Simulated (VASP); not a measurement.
# TiSi2 (Cmcm) in VASP: relaxation of cell and atoms with PBE

Aim: the relaxation of cell and atoms of TiSi2 with PBE.

Everything below comes from runs of VASP 6.6.1. Logs are shortened: lines on timing, memory, paths and dates and some standing lists are left out, and cuts for length are marked.

## (1) The cell of the first run

Symmetry: Cmcm, No. 63, orthorhombic system. The conventional cell has a = 3.547 Å, b = 13.562 Å, c = 3.579 Å, α = 90.00°, β = 90.00°, γ = 90.00°. Ti (site symmetry m2m) has 10 Si at 2.59 to 2.83 Å and 2 Ti at 3.32 Å within 3.4 Å. Within 3.2 Å of Si (site symmetry m2m) lie 6 Si at 2.40 to 3.15 Å and 6 Ti at 2.59 to 2.83 Å. Within 3.3 Å of Si (site symmetry m2m) lie 8 Si at 2.52 to 3.15 Å and 4 Ti at 2.67 to 2.68 Å.

## (2) Relaxation of cell and atoms, PBE

Input file INCAR:

```
SYSTEM = TiSi2
PREC     = Accurate       ! precision mode
ENCUT    = 600            ! plane-wave cutoff, eV
EDIFF    = 1E-7           ! SCF threshold, eV
ISMEAR   = -1             ! smearing method
SIGMA    = 0.15           ! smearing width, eV
LREAL    = .False.        ! projectors in reciprocal space
LASPH    = .True.         ! aspherical terms in the spheres
NELM     = 60             ! most SCF steps
ALGO     = Normal         ! electronic algorithm
ISIF     = 3              ! what is computed and relaxed
LWAVE    = .False.        ! write WAVECAR
LCHARG   = .False.        ! write CHGCAR
GGA      = PE             ! functional
IBRION   = 2              ! ionic algorithm
NSW      = 80             ! ionic steps
EDIFFG   = -0.001         ! ionic threshold
```

Input file KPOINTS:

```
Automatic mesh
0
Gamma
  10 10 10
  0 0 0
```

Input file POSCAR:

```
TiSi2
1.0
    1.7737084007     -6.7812415725      0.0000000000
    1.7737084007      6.7812415725      0.0000000000
    0.0000000000      0.0000000000      3.5791229251
Ti Si
2 4
Direct
    0.8968048255      0.1031951745      0.7500000000
    0.1031951745      0.8968048255      0.2500000000
    0.5591336980      0.4408663020      0.7500000000
    0.4408663020      0.5591336980      0.2500000000
    0.2498286293      0.7501713707      0.7500000000
    0.7501713707      0.2498286293      0.2500000000
```

Potentials or basis: VASP PAW PBE potentials, release 64 (Ti_sv, Si).

Launch:

```
cat potpaw_PBE.64/Ti_sv/POTCAR potpaw_PBE.64/Si/POTCAR > POTCAR
mpirun -np 1 vasp_std > vasp.out
```

OUTCAR:

```text
SYSTEM = TiSi2
   PREC = Accurate
   ENCUT = 600
   EDIFF = 1E-7
   ISMEAR = -1
   LREAL = .False.
   LASPH = .True.
   NELM = 60
   ISIF = 3
   GGA = PE
   IBRION = 2
   NSW = 80
   EDIFFG = -0.001

 ion  position               nearest neighbor table
   1  0.897  0.103  0.750-   4 2.59   4 2.59   4 2.59   4 2.59   5 2.67   5 2.67   6 2.68   6 2.68
                             3 2.83   3 2.83
   2  0.103  0.897  0.250-   3 2.59   3 2.59   3 2.59   3 2.59   6 2.67   6 2.67   5 2.68   5 2.68
                             4 2.83   4 2.83
   3  0.559  0.441  0.750-   4 2.40   4 2.40   2 2.59   2 2.59   2 2.59   2 2.59   1 2.83   1 2.83
                             5 3.14   5 3.14
   4  0.441  0.559  0.250-   3 2.40   3 2.40   1 2.59   1 2.59   1 2.59   1 2.59   2 2.83   2 2.83
                             6 3.14   6 3.14
   5  0.250  0.750  0.750-   6 2.52   6 2.52   6 2.52   6 2.52   1 2.67   1 2.67   2 2.68   2 2.68
                             3 3.14   3 3.14
   6  0.750  0.250  0.250-   5 2.52   5 2.52   5 2.52   5 2.52   2 2.67   2 2.67   1 2.68   1 2.68
                             4 3.14   4 3.14

  LATTYP: Found a base centered orthorhombic cell.
 ALAT       =     3.5474168014
 B/A-ratio  =     3.8231997829
 C/A-ratio  =     1.0089378061

  Lattice vectors:

 A1 = (   1.7737084007,  -6.7812415725,   0.0000000000)
 A2 = (   1.7737084007,   6.7812415725,   0.0000000000)
 A3 = (   0.0000000000,   0.0000000000,   3.5791229251)

Analysis of symmetry for initial positions (statically):
=====================================================================
 Subroutine PRICEL returns:
 Original cell was already a primitive cell.

 Routine SETGRP: Setting up the symmetry group for a
 base centered orthorhombic supercell.

 Subroutine GETGRP returns: Found  8 space group operations
 (whereof  4 operations were pure point group operations)
 out of a pool of  8 trial point group operations.

The static configuration has the point symmetry C_2h.
 The point group associated with its full space group is D_2h.

Analysis of symmetry for dynamics (positions and initial velocities):
=====================================================================
 Subroutine PRICEL returns:
 Original cell was already a primitive cell.

 Routine SETGRP: Setting up the symmetry group for a
 base centered orthorhombic supercell.

 Subroutine GETGRP returns: Found  8 space group operations
 (whereof  4 operations were pure point group operations)
 out of a pool of  8 trial point group operations.

The dynamic configuration has the point symmetry C_2h.
[... 117 lines left out ...]
   TEBEG  =    0.0;   TEEND  =   0.0 temperature during run
   PSTRESS=    0.0 pullay stress
   NELECT =      40.0000    total number of electrons
   NUPDOWN=      -1.0000    fix difference up-down
   EMIN   =  10.00;   EMAX   =-10.00  energy-range for DOS
   EFERMI =   0.00;   METHOD = LEGACY
   ISMEAR =    -1;   SIGMA  =   0.15  broadening in eV -4-tet -1-fermi 0-gaus
   EFERMI_NEDOS =   21; number of points for ismear=-14 and -15
   IALGO  =     38    algorithm
   IMIX   =      4    mixing-type and parameters
     AMIX     =   0.40;   BMIX     =  1.00
     AMIX_MAG =   1.60;   BMIX_MAG =  1.00
  volume/ion in A,a.u.               =      14.35        96.84
  Fermi-wavevector in a.u.,A,eV,Ry     =   1.267931  2.396041 21.873379  1.607648
  Thomas-Fermi vector in A             =   2.401052
   LORBIT       =      0    0 simple, 1 ext, 2 COOP (PROOUT), +10 PAW based schemes
   GGA     = PE    functional components
   LHFCALC =     F    Hartree Fock is set to
   AEXX    =    0.0000 exact exchange contribution
   IVDW    =     0    specifies the selected vdW correction
   LEPSILON=     F    determine dielectric tensor
   LRPA    =     F    only Hartree local field effects (RPA)
 conjugate gradient relaxation of ions
 non-spin polarized calculation
  energy-cutoff  :      600.00
  volume of cell :       86.10
 maximum number of plane-waves:      2902
   NGX = 27   NGY = 27   NGZ = 15

--------------------------------------- Ionic step        1  -------------------------------------------

 number of electron      40.0000004 magnetization

 Free energy of the ion-electron system (eV)
  ---------------------------------------------------
  ext. energy  EPLUGINS =         0.00000000
  ---------------------------------------------------
  free energy    TOTEN  =       -40.81207975 eV

  energy without entropy =      -40.67804347  energy(sigma->0) =      -40.74506161

------------------------ aborting loop because EDIFF is reached ----------------------------------------

  FORCE on cell =-STRESS in cart. coord.  units (eV):
  Direction    XX          YY          ZZ          XY          YZ          ZX
  --------------------------------------------------------------------------------------
  -------------------------------------------------------------------------------------
  Total        0.0961461      0.0214381      0.0605425      0.0000000      0.0000000      0.0000000
  in kB        1.7891389      0.3989326      1.1266088      0.0000000      0.0000000      0.0000000
  external PRESSURE =       1.1048934 kB  Pullay stress =       0.0000000 kB
[... 227 lines left out ...]
--------------------------------------- Ionic step        7  -------------------------------------------

 number of electron      40.0000004 magnetization

 Free energy of the ion-electron system (eV)
  ---------------------------------------------------
  ext. energy  EPLUGINS =         0.00000000
  ---------------------------------------------------
  free energy    TOTEN  =       -40.81216064 eV

  energy without entropy =      -40.67781720  energy(sigma->0) =      -40.74498892

 E-fermi :  10.3736     XC(G=0): -11.5851

 val. band max:       10.3623458453   @ k =  -0.2000   0.1000   0.2000
 cond. band min:      10.3784681818   @ k =   0.5000   0.2000   0.0000
 fundamental gap:      0.0161223366
 Fermi energy:        10.3735827017

 k-point     1 :       0.0000    0.0000    0.0000
  band No.  band energies     occupation
      1     -46.4578      2.00000
      2     -46.4491      2.00000
      3     -22.8026      2.00000
      4     -22.7702      2.00000
      5     -22.7585      2.00000
      6     -22.7580      2.00000
[... 637 lines left out ...]
     23      11.2003      0.00805
     24      12.1511      0.00001

 [... further k-points ...]

------------------------ aborting loop because EDIFF is reached ----------------------------------------

  FORCE on cell =-STRESS in cart. coord.  units (eV):
  Direction    XX          YY          ZZ          XY          YZ          ZX
  --------------------------------------------------------------------------------------
  -------------------------------------------------------------------------------------
  Total       -0.0036601     -0.0050804      0.0024020      0.0000000      0.0000000      0.0000000
  in kB       -0.0680539     -0.0944626      0.0446613      0.0000000      0.0000000      0.0000000
  external PRESSURE =      -0.0392850 kB  Pullay stress =       0.0000000 kB
[... 21 lines left out ...]
  FREE ENERGIE OF THE ION-ELECTRON SYSTEM (eV)
  ---------------------------------------------------
  free  energy   TOTEN  =       -40.8121606434 eV

  energy  without entropy=      -40.6778171970  energy(sigma->0) =      -40.74498892

 reached required accuracy - stopping structural energy minimisation
```

Wall time 81 min (1 thread of Intel Xeon 8259CL, shared host); peak memory 0.61 GiB.

Results:

```yaml
Free_energy: -40.8122 eV
Relaxed_volume: 14.36 Å³/atom
Relaxed_cell: a = 7.010 Å, b = 7.010 Å, c = 3.580 Å, α = 90.00°, β = 90.00°, γ = 150.67°
Space_group_after_relaxing_to_0.1_Å: Cmcm (No. 63)
Energy_gained_by_relaxing: 0.0 meV/atom
Ionic_steps: 7
Pressure_after_relaxing: 0.0 GPa
Band_gap_on_the_k_mesh: zero (bands 20 and 21 overlap by 0.99 eV)
```

Final structure:
```yaml
crystal:
  lattice:
    - [1.77458, -6.78154, 0.00000]
    - [1.77458, 6.78154, 0.00000]
    - [0.00000, 0.00000, 3.58008]
  atoms:
    - { symbol: Ti, position: [0.89679, 0.10321, 0.75000] }
    - { symbol: Ti, position: [0.10321, 0.89679, 0.25000] }
    - { symbol: Si, position: [0.55912, 0.44088, 0.75000] }
    - { symbol: Si, position: [0.44088, 0.55912, 0.25000] }
    - { symbol: Si, position: [0.24964, 0.75036, 0.75000] }
    - { symbol: Si, position: [0.75036, 0.24964, 0.25000] }
```
